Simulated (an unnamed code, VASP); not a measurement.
## IrPb2 in VASP and in the unnamed code

```
Ir Pb
1.0
     0.00000    4.29027    4.29027
     4.29027    0.00000    4.29027
     4.29027    4.29027    0.00000
Ir Pb
2 4
Direct
  0.00000 0.00000 0.00000
  0.25000 0.25000 0.25000
  0.62500 0.62500 0.62500
  0.12500 0.62500 0.62500
  0.62500 0.62500 0.12500
  0.62500 0.12500 0.62500
```

Alike in both runs: functional PBE; k mesh 8 × 8 × 8; occupations gaussian, width 0.1 eV; no spin polarisation.

The unnamed code relaxed the structure, and its values are those at the end. VASP's run is a single point on that final structure, the one shown.

|  | VASP | unnamed code |
| --- | --- | --- |
| version | VASP 6.6.1 | unnamed code |
| potentials or method | VASP PAW PBE potentials, release 64 (Ir, Pb_d) | scalar-relativistic, plane waves, PAW |
| plane-wave cutoff (eV) | 520 | 420 |
| valence electrons in the cell | 74 | 90 |

```tsv
	VASP	unnamed code	unnamed code less VASP
gap on the k mesh at the Fermi level (eV)	none	none	-
pressure (GPa)	-0.1	0.0	+0.06
```

A gap of «none» marks a metal or a gap that the smearing closes. VASP's potentials hold 74 valence electrons a cell and the unnamed code's 90, so a difference there can come from the potentials and not from the codes.

Neither program's run includes spin-orbit coupling.

How long it took:

|  | VASP | unnamed code |
| --- | --- | --- |
| wall time | not given | 80 s |
| run on | 1 core | 1 thread |
| processor | Intel Xeon 8259CL | Arm Neoverse V1 |
| launch command | `mpirun -np 1 vasp_std > vasp.out` | `dft run input.yaml --threads 1 --pin off --max-ram 2560MiB --backend cpu --events-out ev --progress --plain --runs-dir out` |

Each time is that of a single run on a shared host, so it is rough. The unnamed code's time covers its whole relaxation, of 5 steps. The unnamed code was a development build. These times show the scale of the cost.
